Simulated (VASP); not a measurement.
Crystal: SmZn3I2.

```xyz
6
Lattice="-2.9892 2.9892 4.9134 2.9892 -2.9892 4.9134 2.9892 2.9892 -4.9134" Properties=species:S:1:pos:R:3 pbc="T T T"
Sm    0.0000    0.0000    0.0000
Zn    0.0000    0.0000    6.9125
Zn    0.0000    0.0000    2.9142
Zn    0.0000    0.0000    4.9134
I     0.0000    2.9892    0.0000
I     2.9892    0.0000    0.0000
```

The cell was generated, and may not be a known phase.

- Program: VASP 6.6.1
- Task: relaxation of cell and atoms
- Functional: PBE
- Potentials or basis: VASP PAW PBE potentials, release 64 (Sm_3, Zn, I), 4f in core
- Cutoff: 500 eV
- k mesh: 4 × 4 × 4
- Occupations: gaussian, width 0.2 eV
- Spin: no spin polarisation

At the start: pressure 11.8 GPa; volume 29.27 Å³/atom.

Where does the relaxation end?

Over 7 steps the energy falls by 404.3 meV/atom and the volume is 37.37 Å³/atom (+27.7 %); space group I4/mmm (No. 139, to 0.1 Å) before and after.

Step by step:
| step | energy change (eV) | largest force (eV/Å) | pressure (GPa) | volume (Å³) |
| --- | --- | --- | --- | --- |
| 1 | 0.0000 | 5.4154 | 11.77 | 175.62 |
| 2 | -2.2394 | 0.1602 | -0.81 | 234.57 |
| 3 | -2.3691 | 0.1788 | 0.92 | 214.05 |
| 4 | -2.3731 | 0.0836 | 0.56 | 217.25 |
| 5 | -2.3732 | 0.1078 | 0.66 | 216.37 |
| 6 | -2.4192 | 0.0867 | 0.10 | 221.28 |
| 7 | -2.4256 | 0.0734 | -0.18 | 224.25 |

Final structure:
```cif
data_structure
_symmetry_space_group_name_H-M 'P 1'
_symmetry_Int_Tables_number 1
_cell_length_a 7.1530
_cell_length_b 7.1530
_cell_length_c 7.1530
_cell_angle_alpha 127.349
_cell_angle_beta 127.349
_cell_angle_gamma 77.682
_cell_volume 224.25
loop_
_atom_site_label
_atom_site_type_symbol
_atom_site_fract_x
_atom_site_fract_y
_atom_site_fract_z
_atom_site_occupancy
Sm1 Sm 0.00000 0.00000 0.00000 1
Zn1 Zn 0.72463 0.72463 0.00000 1
Zn2 Zn 0.27537 0.27537 0.00000 1
Zn3 Zn 0.50000 0.50000 0.00000 1
I1 I 0.50000 0.00000 0.50000 1
I2 I 0.00000 0.50000 0.50000 1
```

Caveat: the volume moved by over 15 % at a fixed basis, so the end points are rough; the run has no spin polarisation; the relaxation stopped at a loose force limit of 0.08 eV/Å, so its end isn't a converged minimum.

Time and hardware: the PBE cell relaxation behind this (6 atoms in its input) needed 6.2 min of wall time on one MPI rank of Intel Xeon 6975P-C (Granite Rapids). Command: `mpirun -np 1 vasp_std > vasp.out`. The host was shared, so the time is rough.
